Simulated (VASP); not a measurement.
# Sb in VASP: a series of runs

Sb is run at these levels: PBE; tasks: single point.

All numbers are computed with VASP 6.6.1; they aren't measurements. Logs are shortened: lines on timing, memory, paths and dates and some standing lists are left out, and cuts for length are marked.

### Step 1. The cell of the first run

The cell holds a slab with vacuum, 6 atoms: a = 3.388 Å, b = 3.388 Å, c = 27.979 Å, α = 90.00°, β = 90.00°, γ = 90.00°.

### Step 2. Single point, PBE

File INCAR:

```
SYSTEM = Sb
  PREC = Accurate
  ENCUT = 520
  EDIFF = 1E-7
  ISMEAR = -1
  SIGMA = 0.05
  LREAL = .FALSE.
  LASPH = .TRUE.
  NELM = 80
  ALGO = Normal
  ISIF = 2
  LWAVE = .FALSE.
  LCHARG = .TRUE.
  LDIPOL = .TRUE.
  IDIPOL = 3
  DIPOL = 0.5 0.5 0.500
  GGA = PE
  LELF = .TRUE.
  LVHAR = .TRUE.
  LVACPOTAV = .TRUE.
  NBANDS = 24
```

File KPOINTS:

```
Automatic mesh
0
G
  10 10 1
  0 0 0
```

File POSCAR:

```
Sb
1.0
    3.3880510205      0.0000000000      0.0000000000
    0.0000000000      3.3880510205      0.0000000000
    0.0000000000      0.0000000000     27.9786000000
Sb
6
Direct
    0.2500000000      0.2500000000      0.2899181489
    0.7500000000      0.7500000000      0.3662126793
    0.2500000000      0.2500000000      0.4549915799
    0.7500000000      0.7500000000      0.5450083506
    0.2500000000      0.2500000000      0.6337873497
    0.7500000000      0.7500000000      0.7100818916
```

Potentials or basis: VASP PAW PBE potentials, release 64 (Sb).

Command:

```console
$ cat potpaw_PBE.64/Sb/POTCAR > POTCAR
$ mpirun -np 1 vasp_std > vasp.out
```

OUTCAR:

```text
SYSTEM = Sb
   PREC = Accurate
   ENCUT = 520
   EDIFF = 1E-7
   ISMEAR = -1
   LREAL = .FALSE.
   LASPH = .TRUE.
   NELM = 80
   ISIF = 2
   GGA = PE

 ion  position               nearest neighbor table
   1  0.250  0.250  0.290-   2 3.21   2 3.21   2 3.21   2 3.21
   2  0.750  0.750  0.366-   1 3.21   1 3.21   1 3.21   1 3.21   3 3.45   3 3.45   3 3.45   3 3.45

   3  0.250  0.250  0.455-   2 3.45   2 3.45   2 3.45   2 3.45   4 3.48   4 3.48   4 3.48   4 3.48

   4  0.750  0.750  0.545-   5 3.45   5 3.45   5 3.45   5 3.45   3 3.48   3 3.48   3 3.48   3 3.48

   5  0.250  0.250  0.634-   6 3.21   6 3.21   6 3.21   6 3.21   4 3.45   4 3.45   4 3.45   4 3.45

   6  0.750  0.750  0.710-   5 3.21   5 3.21   5 3.21   5 3.21

  LATTYP: Found a simple tetragonal cell.
 ALAT       =     3.3880510205
 C/A-ratio  =     8.2580220400

  Lattice vectors:

 A1 = (   3.3880510205,   0.0000000000,   0.0000000000)
 A2 = (   0.0000000000,   3.3880510205,   0.0000000000)
 A3 = (   0.0000000000,   0.0000000000,  27.9786000000)

Analysis of symmetry for initial positions (statically):
=====================================================================
 Subroutine PRICEL returns:
 Original cell was already a primitive cell.

 Routine SETGRP: Setting up the symmetry group for a
 simple tetragonal supercell.

 Subroutine GETGRP returns: Found 16 space group operations
 (whereof  4 operations were pure point group operations)
 out of a pool of 16 trial point group operations.

The static configuration has the point symmetry C_2h.
 The point group associated with its full space group is D_4h.

Analysis of symmetry for dynamics (positions and initial velocities):
=====================================================================
 Subroutine PRICEL returns:
 Original cell was already a primitive cell.

 Routine SETGRP: Setting up the symmetry group for a
 simple tetragonal supercell.

 Subroutine GETGRP returns: Found 16 space group operations
 (whereof  4 operations were pure point group operations)
 out of a pool of 16 trial point group operations.

The dynamic configuration has the point symmetry C_2h.
 The point group associated with its full space group is D_4h.

 Subroutine INISYM returns: Found 16 space group operations
 (whereof  4 operations are pure point group operations),
 and found     1 'primitive' translations

----------------------------------------------------------------------------------------

                                     Primitive cell

  volume of cell :     321.1633

  direct lattice vectors                    reciprocal lattice vectors
     3.388051020  0.000000000  0.000000000     0.295154941  0.000000000  0.000000000
     0.000000000  3.388051020  0.000000000     0.000000000  0.295154941  0.000000000
     0.000000000  0.000000000 27.978600000     0.000000000  0.000000000  0.035741603

  length of vectors
     3.388051020  3.388051020 27.978600000     0.295154941  0.295154941  0.035741603

  position of ions in fractional coordinates (direct lattice)
     0.250000000  0.250000000  0.289918149
     0.750000000  0.750000000  0.366212679
     0.250000000  0.250000000  0.454991580
     0.750000000  0.750000000  0.545008351
     0.250000000  0.250000000  0.633787350
     0.750000000  0.750000000  0.710081892

  ion indices of the primitive-cell ions
   primitive index   ion index
                 1           1
                 2           2
                 3           3
                 4           4
                 5           5
                 6           6

----------------------------------------------------------------------------------------

 KPOINTS: Automatic mesh

Automatic generation of k-mesh.
 Grid dimensions read from file:
 generate k-points for:   10   10    1

 Generating k-lattice:

  Cartesian coordinates                     Fractional coordinates (reciprocal lattice)
     0.029515494  0.000000000  0.000000000     0.100000000  0.000000000  0.000000000
     0.000000000  0.029515494  0.000000000     0.000000000  0.100000000  0.000000000
     0.000000000  0.000000000  0.035741603     0.000000000  0.000000000  1.000000000

  Length of vectors
     0.029515494  0.029515494  0.035741603

  Shift w.r.t. Gamma in fractional coordinates (k-lattice)
     0.000000000  0.000000000  0.000000000

 Subroutine IBZKPT returns following result:
 ===========================================

 Found     21 irreducible k-points:

 Following reciprocal coordinates:
            Coordinates               Weight
  0.000000  0.000000  0.000000      1.000000
  0.100000  0.000000  0.000000      4.000000
  0.200000  0.000000  0.000000      4.000000
  0.300000  0.000000  0.000000      4.000000
  0.400000  0.000000  0.000000      4.000000
  0.500000  0.000000  0.000000      2.000000
[... 13 lines left out ...]
  0.500000  0.400000  0.000000      4.000000
  0.500000  0.500000  0.000000      1.000000
   k-points           NKPTS =     21   k-points in BZ     NKDIM =     21   number of bands    NBANDS=     24
   number of dos      NEDOS =    301   number of ions     NIONS =      6
   total plane-waves  NPLWV = 164640
   dimension x,y,z NGX =    28 NGY =   28 NGZ =  210
   dimension x,y,z NGXF=    56 NGYF=   56 NGZF=  420
   ions per type =               6
   NGX,Y,Z   is equivalent  to a cutoff of  13.74, 13.74, 12.48 a.u.
   NGXF,Y,Z  is equivalent  to a cutoff of  27.48, 27.48, 24.96 a.u.
 SYSTEM =  Sb
   PREC   = accura    normal or accurate (medium, high low for compatibility)
   ISTART =      0    job   : 0-new  1-cont  2-samecut
   ICHARG =      2    charge: 1-file 2-atom 10-const
   ISPIN  =      1    spin polarized calculation?
   LNONCOLLINEAR =      F non collinear calculations
   LSORBIT =      F    spin-orbit coupling
   LASPH  =      T    aspherical Exc in radial PAW
   ENCUT  =  520.0 eV  38.22 Ry    6.18 a.u.   6.30  6.30 52.02*2*pi/ulx,y,z
   NELM   =     80;   NELMIN=  2; NELMDL= -5     # of ELM steps
   EDIFF  = 0.1E-06   stopping-criterion for ELM
   LREAL  =      F    real-space projection
   EDIFFG = 0.1E-05   stopping-criterion for IOM
   NSW    =      0    number of steps for IOM
   IBRION =     -1    ionic relax: 0-MD 1-quasi-New 2-CG
   NFREE  =      0    steps in history (QN), initial steepest desc. (CG)
   ISIF   =      2    stress and relaxation
   ISYM   =      2    0-nonsym 1-usesym 2-fastsym
   POTIM  = 0.5000    time-step for ionic-motion
   TEBEG  =    0.0;   TEEND  =   0.0 temperature during run
   PSTRESS=    0.0 pullay stress
   NELECT =      30.0000    total number of electrons
   NUPDOWN=      -1.0000    fix difference up-down
   EMIN   =  10.00;   EMAX   =-10.00  energy-range for DOS
   EFERMI =   0.00;   METHOD = LEGACY
   ISMEAR =    -1;   SIGMA  =   0.05  broadening in eV -4-tet -1-fermi 0-gaus
   EFERMI_NEDOS =   21; number of points for ismear=-14 and -15
   IALGO  =     38    algorithm
   IMIX   =      4    mixing-type and parameters
     AMIX     =   0.40;   BMIX     =  1.00
     AMIX_MAG =   1.60;   BMIX_MAG =  1.00
  volume/ion in A,a.u.               =      53.53       361.22
  Fermi-wavevector in a.u.,A,eV,Ry     =   0.742802  1.403693  7.507088  0.551755
  Thomas-Fermi vector in A             =   1.837767
   LORBIT       =      0    0 simple, 1 ext, 2 COOP (PROOUT), +10 PAW based schemes
   GGA     = PE    functional components
[... 5 lines left out ...]
 non-spin polarized calculation
  energy-cutoff  :      520.00
  volume of cell :      321.16
 maximum number of plane-waves:      8696
 NGX is ok and might be reduce to    28

 dipolmoment           0.000000      0.000000     -0.000000 electrons x Angstroem

 number of electron      29.9999997 magnetization

 dipolmoment           0.000000      0.000000      0.000015 electrons x Angstroem

 Free energy of the ion-electron system (eV)
  ---------------------------------------------------
  ext. energy  EPLUGINS =         0.00000000
  ---------------------------------------------------
  free energy    TOTEN  =       -22.62150364 eV

  energy without entropy =      -22.60012496  energy(sigma->0) =      -22.61081430

 E-fermi :   2.1650     XC(G=0):  -5.7424

 val. band max:        2.1492107388   @ k =   0.5000   0.5000   0.0000
 cond. band min:       2.2161948001   @ k =   0.1000   0.0000   0.0000
 fundamental gap:      0.0669840613
 Fermi energy:         2.1650149512

 k-point     1 :       0.0000    0.0000    0.0000
  band No.  band energies     occupation
      1     -10.4978      2.00000
      2     -10.3285      2.00000
      3      -9.3826      2.00000
      4      -8.1599      2.00000
      5      -6.7043      2.00000
      6      -5.8509      2.00000
[... 16 lines left out ...]
     23       6.3927      0.00000
     24       6.3927      0.00000

 k-point     2 :       0.1000    0.0000    0.0000
  band No.  band energies     occupation
      1     -10.3684      2.00000
      2     -10.1991      2.00000
      3      -9.2586      2.00000
      4      -8.0460      2.00000
      5      -6.6142      2.00000
      6      -5.7927      2.00000
[... 16 lines left out ...]
     23       6.3320      0.00000
     24       6.4482      0.00000

 k-point     3 :       0.2000    0.0000    0.0000
  band No.  band energies     occupation
      1      -9.9821      2.00000
      2      -9.8134      2.00000
      3      -8.8921      2.00000
      4      -7.7176      2.00000
      5      -6.3806      2.00000
      6      -5.6814      2.00000
[... 16 lines left out ...]
     23       6.5650      0.00000
     24       6.5993      0.00000

 k-point     4 :       0.3000    0.0000    0.0000
  band No.  band energies     occupation
      1      -9.3474      2.00000
      2      -9.1815      2.00000
      3      -8.3053      2.00000
      4      -7.2337      2.00000
      5      -6.1797      2.00000
      6      -5.7735      2.00000
[... 16 lines left out ...]
     23       6.5771      0.00000
     24       6.9042      0.00000

 k-point     5 :       0.4000    0.0000    0.0000
  band No.  band energies     occupation
      1      -8.4870      2.00000
      2      -8.3326      2.00000
      3      -7.5696      2.00000
      4      -6.8012      2.00000
      5      -6.4550      2.00000
      6      -6.4204      2.00000
[... 16 lines left out ...]
     23       6.2560      0.00000
     24       6.3540      0.00000

 k-point     6 :       0.5000    0.0000    0.0000
  band No.  band energies     occupation
      1      -7.5033      2.00000
      2      -7.5031      2.00000
      3      -7.3015      2.00000
      4      -7.3014      2.00000
      5      -6.8862      2.00000
      6      -6.8861      2.00000
[... 16 lines left out ...]
     23       5.8315      0.00000
     24       5.8317      0.00000
[... 298 lines left out ...]
 k-point    18 :       0.5000    0.3000    0.0000
  band No.  band energies     occupation
      1      -6.4621      2.00000
      2      -6.4619      2.00000
      3      -6.2639      2.00000
      4      -6.2638      2.00000
      5      -5.9262      2.00000
      6      -5.9261      2.00000
[... 16 lines left out ...]
     23       3.6906      0.00000
     24       3.6908      0.00000

 k-point    19 :       0.4000    0.4000    0.0000
  band No.  band energies     occupation
      1      -6.5778      2.00000
      2      -6.4544      2.00000
      3      -5.8964      2.00000
      4      -5.4396      2.00000
      5      -5.2951      2.00000
      6      -5.2910      2.00000
[... 16 lines left out ...]
     23       3.2314      0.00000
     24       3.2840      0.00000

 k-point    20 :       0.5000    0.4000    0.0000
  band No.  band energies     occupation
      1      -5.8018      2.00000
      2      -5.8016      2.00000
      3      -5.6099      2.00000
      4      -5.6098      2.00000
      5      -5.3524      2.00000
      6      -5.3522      2.00000
[... 16 lines left out ...]
     23       2.8678      0.00000
     24       2.8679      0.00000

 k-point    21 :       0.5000    0.5000    0.0000
  band No.  band energies     occupation
      1      -5.4320      2.00000
      2      -5.4318      2.00000
      3      -5.2485      2.00000
      4      -5.2484      2.00000
      5      -5.0492      2.00000
      6      -5.0490      2.00000
[... 16 lines left out ...]
     23       2.6103      0.00027
     24       2.6105      0.00027

------------------------ aborting loop because EDIFF is reached ----------------------------------------

  FORCE on cell =-STRESS in cart. coord.  units (eV):
  Direction    XX          YY          ZZ          XY          YZ          ZX
  --------------------------------------------------------------------------------------
  -------------------------------------------------------------------------------------
  Total       -1.2030821     -1.2030821     -0.1132990      0.0000000      0.0000000      0.0000000
  in kB       -6.0017790     -6.0017790     -0.5652115      0.0000000      0.0000000      0.0000000
  external PRESSURE =      -4.1895898 kB  Pullay stress =       0.0000000 kB

 VOLUME and BASIS-vectors are now :
 -----------------------------------------------------------------------------
  energy-cutoff  :      520.00
  volume of cell :      321.16
      direct lattice vectors                 reciprocal lattice vectors
     3.388051020  0.000000000  0.000000000     0.295154941  0.000000000  0.000000000
     0.000000000  3.388051020  0.000000000     0.000000000  0.295154941  0.000000000
     0.000000000  0.000000000 27.978600000     0.000000000  0.000000000  0.035741603

 POSITION                                       TOTAL-FORCE (eV/Angst)
 -----------------------------------------------------------------------------------
      0.84701      0.84701      8.11150        -0.000000      0.000000      0.008761
      2.54104      2.54104     10.24612        -0.000000     -0.000000      0.002576
      0.84701      0.84701     12.73003        -0.000000     -0.000000     -0.004602
      2.54104      2.54104     15.24857         0.000000      0.000000      0.004602
      0.84701      0.84701     17.73248         0.000000      0.000000     -0.002576
      2.54104      2.54104     19.86710         0.000000      0.000000     -0.008761
 -----------------------------------------------------------------------------------
    total drift:                               -0.000000     -0.000000      0.000897

  FREE ENERGIE OF THE ION-ELECTRON SYSTEM (eV)
  ---------------------------------------------------
  free  energy   TOTEN  =       -22.6215036391 eV

  energy  without entropy=      -22.6001249572  energy(sigma->0) =      -22.61081430

 vacuum level on the upper side and lower side of the slab         6.417         6.416
```

Run time: 2 min. Hardware: 1 thread of Intel Xeon 6975P-C (Granite Rapids), shared host; peak memory 0.48 GiB.

Results:

```yaml
Free_energy: -22.6215 eV
Largest_force: 0.009 eV/Å
Band_gap_on_the_k_mesh: zero (bands 15 and 16 overlap by 3.11 eV)
```

Forces in eV/Å, atoms in the order of the input:
```
Sb   0.000  0.000  0.009
Sb   0.000  0.000  0.003
Sb   0.000  0.000 -0.005
Sb   0.000  0.000  0.005
Sb   0.000  0.000 -0.003
Sb   0.000  0.000 -0.009
```

Caveat: spin-orbit coupling is left out, which moves the levels of the heavy elements.

(Part 1 of 2 ends here.)

The gap in the log of VASP goes by the Fermi energy; the results here count the filled bands.